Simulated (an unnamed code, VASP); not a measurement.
## Al4Ir in VASP and in the unnamed code

INCAR

```
SYSTEM = Al4Ir
PREC     = Accurate       ! precision mode
ENCUT    = 600            ! plane-wave cutoff, eV
EDIFF    = 1E-6           ! SCF threshold, eV
ISMEAR   = 0              ! smearing method
SIGMA    = 0.1            ! smearing width, eV
LREAL    = .False.        ! projectors in reciprocal space
LASPH    = .True.         ! aspherical terms in the spheres
NELM     = 100            ! most SCF steps
ALGO     = Normal         ! electronic algorithm
ISIF     = 3              ! what is computed and relaxed
LWAVE    = .False.        ! write WAVECAR
LCHARG   = .False.        ! write CHGCAR
GGA      = PE             ! functional
IBRION   = 2              ! ionic algorithm
NSW      = 90             ! ionic steps
EDIFFG   = -0.04          ! ionic threshold
```

KPOINTS

```
Automatic mesh
0
Gamma
  6 6 4
  0 0 0
```

Contents of POSCAR:

```
Al4Ir
1.0
    3.8510251000      0.0000000000      0.0000000000
   -1.9255125500      3.3350855700      0.0000000000
    0.0000000000      0.0000000000      6.1534055800
Al Ir
4 1
Direct
    0.5000000000      0.0000000000      0.0000000000
    0.0000000000      0.5000000000      0.0000000000
    0.5000000000      0.5000000000      0.0000000000
    0.0000000000      0.0000000000      0.0000000000
    0.0000000000      0.0000000000      0.5000000000
```

Input for the unnamed code:

```yaml
crystal:
  lattice:
    - [3.8510251, 0.0, 0.0]
    - [-1.92551255, 3.33508557, 0.0]
    - [0.0, 0.0, 6.15340558]
  atoms:
    - { symbol: Al, position: [0.5, 0.0, 0.0] }
    - { symbol: Al, position: [0.0, 0.5, 0.0] }
    - { symbol: Al, position: [0.5, 0.5, 0.0] }
    - { symbol: Al, position: [0.0, 0.0, 0.0] }
    - { symbol: Ir, position: [0.0, 0.0, 0.5] }
basis:
  ecutwfc: 420
kpoints:
  mp_grid: { grid: [6, 6, 4] }
hamiltonian:
  xc: pbe
scf:
  occupations: { method: gaussian, width: 0.1 }
  lower_state_search: "off"
output:
  forces: true
  stress: true
  eigenvalues: true
relax:
  adjacent_minimum: "off"
  f_tol: 0.04
  max_steps: 70
  cell: { stress_tol: 0.4 }
```

Alike in both runs: task relaxation of cell and atoms; functional PBE; k mesh 6 × 6 × 4; occupations gaussian, width 0.1 eV; no spin polarisation.

|  | VASP | unnamed code |
| --- | --- | --- |
| version | VASP 6.6.1 | unnamed code |
| potentials or method | VASP PAW PBE potentials, release 64 (Al, Ir), cutoff 600 eV | scalar-relativistic, plane waves, PAW |
| valence electrons in the cell | 21 | 29 |

```csv
,VASP,unnamed code,unnamed code less VASP
"gap on the k mesh at the Fermi level, each at its own relaxed structure (eV)",none,none,-
relaxed volume (Å³/atom),22.09,22.09,-0.002
relaxed cell length with the largest relative difference (Å),4.520,4.514,-0.0057
```

A gap of «none» marks a metal or a gap that the smearing closes. VASP's potentials hold 21 valence electrons a cell and the unnamed code's 29, so a difference there can come from the potentials and not from the codes.

Spin-orbit coupling is off throughout. Noted on VASP's run: the volume moved by over 15 %.

Time and hardware:

- unnamed code: 41 s of wall time on 1 thread of an Arm Neoverse V1, started by `dft run input.yaml --threads 1 --pin off --max-ram 2560MiB --backend cpu --events-out ev --progress --plain --runs-dir out`.

Each run was timed once on a host shared with other jobs, which can slow it. The unnamed code's time covers its whole relaxation, of 16 steps. The unnamed code was a development build. These times show the scale of the cost.
